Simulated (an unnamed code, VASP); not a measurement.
**Two plane-wave programs on BN**

```xyz
4
Lattice="2.4630 -0.0173 -0.0100 -1.2465 2.1556 0.0091 -0.0265 0.0127 6.6764" Properties=species:S:1:pos:R:3 pbc="T T T"
B    -0.0043    1.4252    1.6983
B     1.1671    0.7159    4.9789
N    -0.0146    1.4640    5.0196
N     1.2318    0.6968    1.6543
```

Change from the starting cell: all atoms moved at random (sigma 0.03 Å a component), cell strained at random (sigma 0.01).

Alike in both runs: task single point; functional r2SCAN; k mesh 12 × 12 × 4; occupations gaussian, width 0.05 eV; no spin polarisation.

|  | VASP | unnamed code |
| --- | --- | --- |
| version | VASP 6.6.1 | unnamed code |
| potentials or method | VASP PAW PBE potentials, release 64 (B, N) | scalar-relativistic, plane waves, PAW |
| plane-wave cutoff (eV) | 660 | 500 |
| valence electrons in the cell | 16 | 16 |

```tsv
	VASP	unnamed code	unnamed code less VASP
gap on the k mesh at the Fermi level (eV)	4.73	4.69	-0.041
least direct gap on the mesh (eV)	5.21	5.17	-0.037
pressure (GPa)	10.4	9.9	-0.45
traceless stress, the component that is largest in VASP (GPa)	-9.93	-9.30	+0.628
rms of the force components (eV/Å)	1.000	1.007	+0.0065
```

VASP's potentials were made for PBE, not for r2SCAN. Atom by atom the forces differ by 0.007 eV/Å (rms over components). With one functional, cell and mesh, what is left measures potentials, basis and numerics.

Run times:

|  | VASP | unnamed code |
| --- | --- | --- |
| wall time | not given | 12 s |
| run on | 1 core | 2 threads |
| processor | virtual AMD Turin | virtual AMD Turin (Zen 5) |
| launch command | `mpirun -np 1 vasp_std > vasp.out` | `dft run input.yaml --threads 2 --pin off --max-ram 5120MiB --backend cpu --events-out ev --progress --plain --runs-dir out` |

Each run was timed once on a shared host, so it is rough. A run may also have computed things that aren't shown. The unnamed code was a development build. These times show the scale of the cost.
